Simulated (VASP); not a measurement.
Set up this calculation in VASP 6.6.1, as the native input.

* Task: relaxation of cell and atoms
* Functional: PBE
* Potentials or basis: VASP PAW PBE potentials, release 64 (Cd, F)
* Cutoff: 600 eV
* k mesh: 8 × 8 × 8
* Occupations: gaussian, width 0.02 eV
* Spin: no spin polarisation
* Dipole correction: no
* Further INCAR settings: ALGO = Normal; EDIFF = 1e-07; IBRION = 2; EDIFFG = -0.002; NSW = 100; ISIF = 3

The structure of CdF2 lies in POSCAR:

```
CdF2
1.0
    0.0000000000      2.7000000000      2.7000000000
    2.7000000000      0.0000000000      2.7000000000
    2.7000000000      2.7000000000      0.0000000000
Cd F
1 2
Direct
    0.0000000000      0.0000000000      0.0000000000
    0.2500000000      0.2500000000      0.2500000000
    0.7500000000      0.7500000000      0.7500000000
```

One way to write it, as run:

INCAR

```
PREC     = Accurate       # precision mode
ENCUT    = 600            # plane-wave cutoff, eV
EDIFF    = 1E-7           # SCF threshold, eV
ISMEAR   = 0              # smearing method
SIGMA    = 0.02           # smearing width, eV
LREAL    = False          # projectors in reciprocal space
LASPH    = True           # aspherical terms in the spheres
NELM     = 120            # most SCF steps
ALGO     = Normal         # electronic algorithm
ISIF     = 3              # what is computed and relaxed
LWAVE    = False          # write WAVECAR
LCHARG   = False          # write CHGCAR
GGA      = PE             # functional
IBRION   = 2              # ionic algorithm
NSW      = 100            # ionic steps
EDIFFG   = -0.002         # ionic threshold
GGA_COMPAT= False        
NELMIN   = 4
```

KPOINTS

```
regular mesh
0
Gamma
  8 8 8
```

Potentials or basis: VASP PAW PBE potentials, release 64 (Cd, F).

Run with:

```bash
$ cat potpaw_PBE.64/Cd/POTCAR potpaw_PBE.64/F/POTCAR > POTCAR
$ mpirun -np 1 vasp_std > vasp.out
```

It gave:

```json
{
 "Relaxed volume": "13.79 Å³/atom",
 "Relaxed cell": "a = 3.882 Å, b = 3.882 Å, c = 3.882 Å, α = 60.00°, β = 60.00°, γ = 60.00°",
 "Space group after relaxing (to 0.1 Å)": "Fm-3m (No. 225)",
 "Energy gained by relaxing": "10.3 meV/atom",
 "Ionic steps": "3",
 "Pressure after relaxing": "0.0 GPa",
 "Band gap on the k mesh": "2.87 eV (least direct gap 3.43 eV)"
}
```

Run time: 50 s on 1 thread of Intel Xeon 8481C (shared host), peak memory 0.2 GiB.
